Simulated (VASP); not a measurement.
# Si8HO16 (a cell with a defect) in VASP: single point with PBE+D3(BJ)

Aim: the single point of Si8HO16 (a cell with a defect) with PBE+D3(BJ).

Everything below comes from runs of VASP 6.6.1. Logs are shortened: lines on timing, memory, paths and dates and some standing lists are left out, and cuts for length are marked.

## (1) The cell of the first run

The cell holds a defect, 25 atoms: a = 7.880 Å, b = 7.802 Å, c = 7.242 Å, α = 63.95°, β = 62.03°, γ = 57.89°.

## (2) Single point, PBE+D3(BJ), collinear spin

INCAR

```
  PREC = Accurate
  ENCUT = 520
  EDIFF = 1E-6
  ISMEAR = 0
  SIGMA = 0.02
  LREAL = F
  LASPH = T
  NELM = 200
  ALGO = Normal
  ISIF = 2
  LWAVE = F
  LCHARG = F
  ISPIN = 2
  MAGMOM = 0 0 0 0 0 0 0 0 0 0 0 0 0 0 0 0 0 0 0 0 0 0 0 0 1
  LORBIT = 11
  GGA = PE
  IVDW = 12
  NBANDS = 86
  GGA_COMPAT = F
```

KPOINTS

```
Automatic mesh
0
Gamma
  2 2 2
```

POSCAR

```
Si8HO16
1.0
   -0.2578880000      5.2562670000      5.8652090000
    5.1448570000     -0.0755360000      5.8652090000
    4.9010550000      5.3318030000      0.0000000000
Si O H
8 16 1
Direct
    0.0757017687      0.0396349357      0.1546389156
    0.2413361300      0.5906419947      0.2503195058
    0.1902669638      0.9278552023      0.5557627653
    0.3463080540      0.1935454333      0.1462761959
    0.5772822893      0.5396278612      0.6535117768
    0.7423501387      0.0903336548      0.7502693044
    0.6897805569      0.4292463617      0.0556426585
    0.8462232077      0.6939017662      0.6461957005
    0.3378164747      0.6873015302      0.6466202907
    0.2329044116      0.4344440110      0.1641902494
    0.5839011402      0.4485723544      0.8989951953
    0.2148677691      0.1768948438      0.0371313406
    0.3350011774      0.0589128089      0.3987305980
    0.9809186672      0.0198747711      0.7506885077
    0.6720518198      0.3254804324      0.5830118359
    0.5897034801      0.0874523375      0.9999561660
    0.8364460768      0.1886933210      0.1476467859
    0.7338749144      0.9345362258      0.6636414873
    0.0831817141      0.9479841353      0.3998008318
    0.7162622016      0.6772674831      0.5350000853
    0.8339376345      0.5611696910      0.8996929837
    0.4797290987      0.5218714358      0.2498466782
    0.1686127905      0.8260153072      0.0841618620
    0.0892706017      0.5881988828      0.4999007453
    0.3493950786      0.2075020488      0.6356960941
```

Potentials or basis: VASP PAW PBE potentials, release 64 (Si, O, H).

Run with:

```console
$ cat potpaw_PBE.64/Si/POTCAR potpaw_PBE.64/O/POTCAR potpaw_PBE.64/H/POTCAR > POTCAR
$ mpirun -np 1 vasp_std > vasp.out
```

OUTCAR:

```text
PREC = Accurate
   ENCUT = 520
   EDIFF = 1E-6
   ISMEAR = 0
   LREAL = F
   LASPH = T
   NELM = 200
   ISIF = 2
   ISPIN = 2
   LORBIT = 11
   GGA = PE
   IVDW = 12
 IVDW          = 12

 ion  position               nearest neighbor table
   1  0.076  0.040  0.155-  19 1.61  17 1.62  12 1.63  23 1.64   2 2.88   4 2.92   7 3.05   3 3.07

   2  0.241  0.591  0.250-  24 1.63  10 1.63  23 1.65  22 1.66   7 2.87   1 2.88   8 3.09   4 3.10

   3  0.190  0.928  0.556-  19 1.62   9 1.62  13 1.63  14 1.64   6 2.86   4 2.91   5 3.05   1 3.07
[... 12 lines left out ...]
  10  0.233  0.434  0.164-   4 1.63   2 1.63
  11  0.584  0.449  0.899-   5 1.61   7 1.62
  12  0.215  0.177  0.037-   1 1.63   4 1.65
  13  0.335  0.059  0.399-   3 1.63   4 1.65
  14  0.981  0.020  0.751-   3 1.64   6 1.66
[... 8 lines left out ...]
  23  0.169  0.826  0.084-   1 1.64   2 1.65
  24  0.089  0.588  0.500-   8 1.63   2 1.63
  25  0.349  0.208  0.636-

  Warning from LATTYP: Got some problem with cell dimensions!
  Tried to take original basis but could not verify dimensions!
  LATTYP: Found a triclinic cell.
 ALAT       =     7.9811923351
 B/A-ratio  =     1.4698805298
 C/A-ratio  =     0.9073996502
 COS(alpha) =     0.0102933026
 COS(beta)  =     0.4781241688
 COS(gamma) =     0.7435053402

  Lattice vectors:

 A1 = (   0.2438020000,  -5.4073390000,   5.8652090000)
 A2 = (  -0.0140860000,  -0.1510720000,  11.7304180000)
 A3 = (  -4.9010550000,  -5.3318030000,   0.0000000000)

Analysis of symmetry for initial positions (statically):
=====================================================================
 Subroutine PRICEL returns:
 Original cell was already a primitive cell.

 Routine SETGRP: Setting up the symmetry group for a
 triclinic supercell.

 Subroutine GETGRP returns: Found  1 space group operations
 (whereof  1 operations were pure point group operations)
 out of a pool of  2 trial point group operations.

The static configuration has the point symmetry C_1 .

Analysis of symmetry for dynamics (positions and initial velocities):
=====================================================================
 Subroutine PRICEL returns:
 Original cell was already a primitive cell.

 Routine SETGRP: Setting up the symmetry group for a
 triclinic supercell.

 Subroutine GETGRP returns: Found  1 space group operations
 (whereof  1 operations were pure point group operations)
 out of a pool of  2 trial point group operations.

The dynamic configuration has the point symmetry C_1 .

Analysis of structural, dynamic, and magnetic symmetry:
=====================================================================
 Subroutine PRICEL returns:
 Original cell was already a primitive cell.

 Routine SETGRP: Setting up the symmetry group for a
 triclinic supercell.

 Subroutine GETGRP returns: Found  1 space group operations
 (whereof  1 operations were pure point group operations)
 out of a pool of  2 trial point group operations.

The overall configuration has the point symmetry C_1 .

 Subroutine INISYM returns: Found  1 space group operations
 (whereof  1 operations are pure point group operations),
 and found     1 'primitive' translations

----------------------------------------------------------------------------------------

                                     Primitive cell

  volume of cell :     322.2219

  direct lattice vectors                    reciprocal lattice vectors
    -0.257888000  5.256267000  5.865209000    -0.097051573  0.089210929  0.086280830
     5.144857000 -0.075536000  5.865209000     0.097051573 -0.089210929  0.084216078
     4.901055000  5.331803000  0.000000000     0.097051573  0.098342887 -0.083865390

  length of vectors
     7.880071422  7.802303240  7.242131133     0.157549927  0.156428723  0.161628385

  position of ions in fractional coordinates (direct lattice)
     0.075701769  0.039634936  0.154638916
[... 87 lines left out ...]
 -0.000000  0.500000  0.500000      1.000000
  0.500000  0.500000  0.500000      1.000000
   k-points           NKPTS =      8   k-points in BZ     NKDIM =      8   number of bands    NBANDS=     86
   number of dos      NEDOS =    301   number of ions     NIONS =     25
   total plane-waves  NPLWV = 194400
   dimension x,y,z NGX =    60 NGY =   60 NGZ =   54
   dimension x,y,z NGXF=   120 NGYF=  120 NGZF=  108
   ions per type =               8  16   1
   NGX,Y,Z   is equivalent  to a cutoff of  12.66, 12.78, 12.40 a.u.
   NGXF,Y,Z  is equivalent  to a cutoff of  25.32, 25.57, 24.79 a.u.
 SYSTEM =  unknown system
   PREC   = accura    normal or accurate (medium, high low for compatibility)
   ISTART =      0    job   : 0-new  1-cont  2-samecut
   ICHARG =      2    charge: 1-file 2-atom 10-const
   ISPIN  =      2    spin polarized calculation?
   LNONCOLLINEAR =      F non collinear calculations
   LSORBIT =      F    spin-orbit coupling
   LASPH  =      T    aspherical Exc in radial PAW
   ENCUT  =  520.0 eV  38.22 Ry    6.18 a.u.  14.65 14.51 13.47*2*pi/ulx,y,z
   NELM   =    200;   NELMIN=  2; NELMDL= -5     # of ELM steps
   EDIFF  = 0.1E-05   stopping-criterion for ELM
   LREAL  =      F    real-space projection
   EDIFFG = 0.1E-04   stopping-criterion for IOM
   NSW    =      0    number of steps for IOM
   IBRION =     -1    ionic relax: 0-MD 1-quasi-New 2-CG
   NFREE  =      0    steps in history (QN), initial steepest desc. (CG)
   ISIF   =      2    stress and relaxation
   ISYM   =      2    0-nonsym 1-usesym 2-fastsym
   POTIM  = 0.5000    time-step for ionic-motion
   TEBEG  =    0.0;   TEEND  =   0.0 temperature during run
   PSTRESS=    0.0 pullay stress
   NELECT =     129.0000    total number of electrons
   NUPDOWN=      -1.0000    fix difference up-down
   EMIN   =  10.00;   EMAX   =-10.00  energy-range for DOS
   EFERMI =   0.00;   METHOD = LEGACY
   ISMEAR =     0;   SIGMA  =   0.02  broadening in eV -4-tet -1-fermi 0-gaus
   EFERMI_NEDOS =   21; number of points for ismear=-14 and -15
   IALGO  =     38    algorithm
   IMIX   =      4    mixing-type and parameters
     AMIX     =   0.40;   BMIX     =  1.00
     AMIX_MAG =   1.60;   BMIX_MAG =  1.00
  volume/ion in A,a.u.               =      12.89        86.98
  Fermi-wavevector in a.u.,A,eV,Ry     =   1.206572  2.280090 19.807563  1.455815
  Thomas-Fermi vector in A             =   2.342235
   LORBIT       =     11    0 simple, 1 ext, 2 COOP (PROOUT), +10 PAW based schemes
   GGA     = PE    functional components
   LHFCALC =     F    Hartree Fock is set to
   AEXX    =    0.0000 exact exchange contribution
   IVDW    =    12    specifies the selected vdW correction
   LEPSILON=     F    determine dielectric tensor
   LRPA    =     F    only Hartree local field effects (RPA)
 spin polarized calculation
 Gauss-broadening in eV      SIGMA  =   0.02
  energy-cutoff  :      520.00
  volume of cell :      322.22
 maximum number of plane-waves:      8688
 NGX is ok and might be reduce to    60

 number of electron     128.9999983 magnetization       1.0000000

 Free energy of the ion-electron system (eV)
  ---------------------------------------------------
  ext. energy  EPLUGINS =         0.00000000
  ---------------------------------------------------
  free energy    TOTEN  =      -187.43260001 eV

  energy without entropy =     -187.43260001  energy(sigma->0) =     -187.43260001

 E-fermi :   2.1833     XC(G=0):  -8.8920

 val. band max:        2.0337162876   @ k =   0.5000  -0.0000   0.5000
 cond. band min:       5.5962406060   @ k =   0.0000   0.0000   0.0000
 fundamental gap:      3.5625243184
 Fermi energy:         2.1832757967

 spin component 1

 k-point     1 :       0.0000    0.0000    0.0000
  band No.  band energies     occupation
      1     -18.9346      1.00000
      2     -18.2180      1.00000
      3     -18.0071      1.00000
      4     -17.6342      1.00000
      5     -17.5447      1.00000
      6     -17.5176      1.00000
[... 621 lines left out ...]
     75       9.9957      0.00000
     76      10.1622      0.00000
 Fermi energy:         2.1832757967

 spin component 2

 k-point     1 :       0.0000    0.0000    0.0000
  band No.  band energies     occupation
      1     -18.9300      1.00000
      2     -18.2123      1.00000
      3     -18.0032      1.00000
      4     -17.6273      1.00000
      5     -17.5395      1.00000
      6     -17.5130      1.00000
[... 621 lines left out ...]
     75      10.0033      0.00000
     76      10.1721      0.00000
 [bands above 76 left out]

------------------------ aborting loop because EDIFF is reached ----------------------------------------

 Edisp (eV)   -3.35914

 E8    (eV) :    -1.1256

  FORCE on cell =-STRESS in cart. coord.  units (eV):
  Direction    XX          YY          ZZ          XY          YZ          ZX
  --------------------------------------------------------------------------------------
  -------------------------------------------------------------------------------------
  Total      -0.60889     3.67689    10.41905     1.94510    -0.16380    -0.36186
  in kB      -3.02759    18.28253    51.80644     9.67156    -0.81447    -1.79929
  external pressure =       22.35 kB  Pullay stress =        0.00 kB

 VOLUME and BASIS-vectors are now :
 -----------------------------------------------------------------------------
  energy-cutoff  :      520.00
  volume of cell :      322.22
      direct lattice vectors                 reciprocal lattice vectors
    -0.257888000  5.256267000  5.865209000    -0.097051573  0.089210929  0.086280830
     5.144857000 -0.075536000  5.865209000     0.097051573 -0.089210929  0.084216078
     4.901055000  5.331803000  0.000000000     0.097051573  0.098342887 -0.083865390

 POSITION                                       TOTAL-FORCE (eV/Angst)
 -----------------------------------------------------------------------------------
      0.94229      1.21942      0.67647        -0.004572     -0.031927     -0.031094
      4.20336      2.55857      4.87973        -0.008816      0.002173     -0.012188
      7.44844      3.89323      6.55802        -0.000160      0.039941     -0.048644
      1.62336      2.58558      3.16635        -0.020281     -0.006034      0.058864
      5.83033      6.47798      6.55091        -0.017117     -0.042950     -0.032592
      3.95042      7.89546      4.88386         0.008247      0.006819     -0.028847
[... 17 lines left out ...]
      5.45322      3.09017      3.97350         0.012554     -0.010402     -0.018445
      4.09305      5.21025      3.26632        -0.000886      0.007301      0.000666
 -----------------------------------------------------------------------------------
    total drift:                                0.000661     -0.000333      0.000705

  FREE ENERGIE OF THE ION-ELECTRON SYSTEM (eV)
  ---------------------------------------------------
  free  energy   TOTEN  =      -190.7917411318 eV

  energy  without entropy=     -190.7917411318  energy(sigma->0) =     -190.79174113

 total charge

# of ion       s       p       d       tot
------------------------------------------
    1        0.651   1.001   0.000   1.651
    2        0.641   0.957   0.000   1.598
    3        0.651   1.001   0.000   1.652
    4        0.642   0.965   0.000   1.606
    5        0.651   1.001   0.000   1.651
    6        0.641   0.956   0.000   1.597
[... 17 lines left out ...]
   24        1.551   3.679   0.000   5.229
   25        0.390   0.001   0.000   0.390
--------------------------------------------------
tot         30.427  66.605   0.000  97.032

 magnetization (x)

# of ion       s       p       d       tot
------------------------------------------
    1       -0.000  -0.000   0.000  -0.000
    2       -0.000  -0.000   0.000  -0.000
    3       -0.000  -0.000   0.000  -0.000
    4        0.000   0.001   0.000   0.001
    5        0.000   0.000   0.000   0.000
    6       -0.000  -0.000   0.000  -0.000
[... 17 lines left out ...]
   24        0.002   0.009   0.000   0.011
   25        0.380   0.000   0.000   0.381
--------------------------------------------------
tot          0.392   0.057   0.000   0.449
```

Run time: 13 min. Hardware: 1 thread of Oxide Virtual Turin-like, shared host; peak memory 0.72 GiB.

Results:

* Free energy: -190.7917 eV
* Pressure: 2.2 GPa
* Largest force: 0.066 eV/Å
* Band gap on the k mesh: 3.56 eV
* Net moment: 1.00 μB per cell
* Site moments: Si -0.00, +0.00 (each value once); O +0.00, +0.01 (each value once); H +0.38 μB
* Valence electrons inside the program's atomic spheres: Si 1.65, 1.60, 1.61 (each value once); O 5.24, 5.22, 5.29, 5.21, 5.20, 5.23 (each value once); H 0.39
* Dispersion energy per atom: -0.134 eV

Forces in eV/Å, atoms in the order of the input:
```
Si  -0.005 -0.032 -0.031
Si  -0.009  0.002 -0.012
Si   0.000  0.040 -0.049
Si  -0.020 -0.006  0.059
Si  -0.017 -0.043 -0.033
Si   0.008  0.007 -0.029
Si   0.015  0.053 -0.036
Si   0.009  0.007  0.043
O    0.004 -0.003  0.016
O   -0.010  0.016 -0.007
O   -0.004 -0.006  0.005
O    0.012  0.006  0.016
O   -0.014 -0.007  0.007
O    0.017  0.009  0.008
O    0.004 -0.011  0.004
O    0.004 -0.028 -0.006
O    0.005 -0.023  0.017
O    0.018  0.013 -0.003
O   -0.005  0.008  0.023
O   -0.010 -0.010 -0.011
O    0.004  0.006 -0.001
O    0.002  0.010  0.032
O   -0.019 -0.004  0.005
O    0.013 -0.010 -0.018
H   -0.001  0.007  0.001
```

Stress tensor (GPa, compression positive):
```
-0.30  0.97 -0.18
 0.97  1.83 -0.08
-0.18 -0.08  5.18
```

Caveat: the k points lie up to 0.51 Å⁻¹ apart.
